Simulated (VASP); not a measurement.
Runs of VASP 6.6.1 on PbO2. The cell holds a slab with vacuum, 3 atoms: a = 3.227 Å, b = 3.227 Å, c = 29.161 Å, α = 90.00°, β = 90.00°, γ = 120.00°. 

```tsv
level	spin	smearing	largest force (eV/Å)	work function (eV)
PBEsol	off	fermi-dirac 0.02 eV	0.12	-
PBEsol	collinear, ferromagnetic start	fermi-dirac 0.02 eV	0.11	-
PBEsol+D3(BJ)	off	fermi-dirac 0.02 eV	0.11	8.34
PBEsol	off	methfessel-paxton 0.2 eV	0.11	(a)
```

Alike in all rows: task single point; potentials or basis VASP PAW PBE potentials, release 64 (Pb_d, O); cell as given; k mesh 6 × 6 × 1; cutoff (eV) 520.

Task: Fill in the values left out.

Result: (a) 8.29.

Caveats: all runs use coarse meshes; the PAW data sets were made with another functional, which shifts forces and pressure a little.

Timing: 4 timed runs behind this (inputs of 3 atoms) took 28 to 84 s of wall time each, on one MPI rank of Intel Xeon 6975P-C (Granite Rapids). The hosts were shared with other jobs, which can slow a run.
